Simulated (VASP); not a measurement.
Here is a VASP 6.6.1 calculation.

The input POSCAR:

```
H18CO10
1.0
    7.3304170000      0.0000000000      0.0000000000
    0.0000000000      7.3304170000      0.0000000000
    0.0000000000      0.0000000000      7.3304170000
O H C
10 18 1
Direct
    0.4379969107      0.7538316033      0.3104734697
    1.0800067718      0.6264445802      0.2564519863
    0.1066242207      0.4096629155      0.9119399347
    0.7860671501      0.7714022272      0.1032274153
    0.7940885218      1.0328607499      0.4586096534
    0.5478815189      0.3218097961      0.5718910670
    0.7925333579      0.5703222613      0.7387301432
   -0.0198351608      0.1546842424      0.1349991412
    0.1161052639      0.1017131768      0.6226794465
    0.1806582081     -0.1007718933      0.8609878538
    0.3907144710      0.8495014677      0.3882998743
    0.3366111369      0.6798248995      0.2692479841
    1.0658329533      0.5114988683      0.3073222165
    0.9493320776      0.6461569649      0.2220473951
    0.1816813423      0.5069970781      0.9680895371
    0.0165202061      0.4471096256      0.8241823078
    0.6743954675      0.7757948832      0.1796350740
    0.8518205717      0.8875484164      0.0865707913
    0.8596373167      1.0792428316      0.3550139098
    0.8354777088      0.9227987985      0.5032455862
    0.6244392372      0.2588256575      0.4930006028
    0.5007491388      0.4311760163      0.5191655536
    0.6991689559      0.4893173199      0.6999465378
    0.7306132789      0.6300323706      0.8384652606
    0.0070391630      0.2693571184      0.0828329412
    0.1077292056      0.1175240099      0.1428568116
   -0.0062479392      0.0487693947      0.5916307353
    0.3280168100      0.1370454096      0.7933927906
    0.2088967108      0.0422895451      0.7723707942
```

INCAR.step1

```
  ALGO = Normal
  EDIFF = 1E-5
  ENCUT = 580
  GGA = PE
  GGA_COMPAT = F
  ISMEAR = -1
  LASPH = T
  LCHARG = F
  LREAL = F
  LWAVE = T
  NBANDS = 61
  NELM = 120
  PREC = Accurate
  SIGMA = 0.05
```

The input INCAR.step2:

```
  ALGO = Normal
  EDIFF = 1E-6
  ENCUT = 580
  GGA_COMPAT = F
  ISIF = 2
  ISMEAR = -1
  ISTART = 1
  IVDW = 12
  LASPH = T
  LCHARG = F
  LMIXTAU = T
  LREAL = F
  LWAVE = F
  METAGGA = R2SCAN
  NBANDS = 61
  NELM = 120
  PREC = Accurate
  SIGMA = 0.05
  VDW_A1 = 0.49484001
  VDW_A2 = 5.73083694
  VDW_S6 = 1.0
  VDW_S8 = 0.78981345
```

KPOINTS

```
k-points
0
Gamma
  1 1 1
```

Potentials or basis: VASP PAW PBE potentials, release 64 (O, H, C).

Command:

```console
$ cat potpaw_PBE.64/O/POTCAR potpaw_PBE.64/H/POTCAR potpaw_PBE.64/C/POTCAR > POTCAR
$ cp INCAR.step1 INCAR
$ mpirun -np 1 vasp_gam > vasp.out
$ cp INCAR.step2 INCAR
$ mpirun -np 1 vasp_gam > vasp.out
```

Task: Predict the largest force.

Result: 2.955 eV/Å.

Task: Predict the dispersion energy per atom.

Result: -0.013 eV.

Task: Estimate the pressure.

Result: -0.6 GPa.

Forces in eV/Å, atoms in the order of the input:
```
O    0.764 -0.090  0.095
O   -0.831  1.263 -0.606
O    1.450 -0.391  1.219
O   -0.265 -0.259  0.090
O   -1.475  2.494  0.150
O   -1.297  0.813  2.069
O    0.375  0.654  0.359
O    0.551 -1.698  1.411
O    0.136 -0.199  0.716
O    0.155  2.573 -1.445
H   -0.100 -0.337 -0.224
H   -0.456  0.515  0.109
H    0.366 -2.242  1.268
H    0.840  0.918 -0.580
H   -1.417 -0.339 -1.022
H   -0.249  1.087 -0.068
H    0.645  0.765 -0.472
H   -0.899 -0.456  0.366
H    0.671 -0.279 -0.791
H    0.563 -2.656  0.159
H    1.238 -1.012 -1.412
H   -0.099  0.244 -0.648
H   -0.577 -1.216 -0.803
H    0.576  0.496  0.496
H   -0.350  2.057 -1.433
H   -0.438 -0.761  0.158
H    0.940  0.364  0.701
H   -0.770 -0.583 -0.016
C   -0.045 -1.726  0.151
```

Caveat: the k points lie up to 0.86 Å⁻¹ apart, too coarse for converged energies, forces and pressures; the atoms stand as in a frame of molecular dynamics; the PAW data sets were made with another functional, which shifts forces and pressure a little.

The r2SCAN+D3(BJ) single point behind this (29 atoms in its input) took 2.6 min on one MPI rank of Intel Xeon Platinum 8375C (Ice Lake). The host was shared with other jobs, which can slow a run.
